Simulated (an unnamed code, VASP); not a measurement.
**Sr2Li3Mo in VASP and in the unnamed code**

INCAR

```
  PREC = Accurate
  ENCUT = 600
  EDIFF = 1E-6
  ISMEAR = 0
  SIGMA = 0.1
  LREAL = False
  LASPH = True
  NELM = 100
  ALGO = Fast
  ISIF = 3
  LWAVE = False
  LCHARG = False
  GGA = PE
  IBRION = 2
  NSW = 90
  EDIFFG = -0.04
```

The input KPOINTS:

```
Automatic mesh
0
Gamma
  6 6 2
```

Contents of POSCAR:

```
Sr2Li3Mo
1.0
    4.2685693900      0.0000000000      0.0000000000
   -2.1342847000      3.6966895300      0.0000000000
    0.0000000000      0.0000000000      8.2721548100
Li Sr Mo
3 2 1
Direct
    0.0000000000      0.0000000000      0.2343983500
    0.0000000000      0.0000000000      0.7656016500
    0.0000000000      0.0000000000      0.0000000000
    0.3333333300      0.6666666700      0.6438865100
    0.6666666700      0.3333333300      0.3561134900
    0.0000000000      0.0000000000      0.5000000000
```

Input for the unnamed code:

```yaml
crystal:
  lattice:
    - [4.26856939, 0.0, 0.0]
    - [-2.1342847, 3.69668953, 0.0]
    - [0.0, 0.0, 8.27215481]
  atoms:
    - { symbol: Li, position: [0.0, 0.0, 0.23439835] }
    - { symbol: Li, position: [0.0, 0.0, 0.76560165] }
    - { symbol: Li, position: [0.0, 0.0, 0.0] }
    - { symbol: Sr, position: [0.33333333, 0.66666667, 0.64388651] }
    - { symbol: Sr, position: [0.66666667, 0.33333333, 0.35611349] }
    - { symbol: Mo, position: [0.0, 0.0, 0.5] }
basis:
  ecutwfc: 420
kpoints:
  mp_grid: { grid: [6, 6, 2] }
hamiltonian:
  xc: pbe
scf:
  occupations: { method: gaussian, width: 0.1 }
  lower_state_search: "off"
output:
  forces: true
  stress: true
  eigenvalues: true
relax:
  adjacent_minimum: "off"
  f_tol: 0.04
  max_steps: 70
  cell: { stress_tol: 0.4 }
```

Alike in both runs: task relaxation of cell and atoms; functional PBE; k mesh 6 × 6 × 2; occupations gaussian, width 0.1 eV; no spin polarisation.

|  | VASP | unnamed code |
| --- | --- | --- |
| version | VASP 6.6.1 | unnamed code |
| potentials or method | VASP PAW PBE potentials, release 64 (Li_sv, Sr_sv, Mo_sv), cutoff 600 eV | scalar-relativistic, plane waves, PAW |
| valence electrons in the cell | 43 | 43 |

The unnamed code gave:

```
gap on the k mesh at the Fermi level, each at its own relaxed structure (eV) : none
relaxed volume (Å³/atom)                                                     : 42.56
relaxed cell length with the largest relative difference (Å)                 : 11.643
```

Task: Estimate VASP's values.

Result: gap on the k mesh at the Fermi level, each at its own relaxed structure (eV): none; relaxed volume (Å³/atom): 38.35; relaxed cell length with the largest relative difference (Å): 10.711.

A gap of «none» marks a metal or a gap that the smearing closes. One of these differences is far larger than is usual between the two programs; its cause wasn't traced.

The k mesh is coarse, so the values compare programs but aren't converged. Noted on VASP's run: the cutoff is short for stress, so the pressure is rough; the volume moved by over 15 %.

Time and hardware:

|  | VASP | unnamed code |
| --- | --- | --- |
| wall time | not given | 30 s |
| run on | 1 core | 1 thread |
| processor | Intel Xeon 6975P-C (Granite Rapids) | Intel Xeon 6975P-C (Granite Rapids) |
| launch command | `mpirun -np 1 vasp_std > vasp.out` | `dft run input.yaml --threads 1 --pin off --max-ram 2560MiB --backend cpu --events-out ev --progress --plain --runs-dir out` |

Each time is that of a single run on a shared host, so it is rough. The unnamed code's time covers its whole relaxation, of 13 steps. The unnamed code was a development build. These times show the scale of the cost.
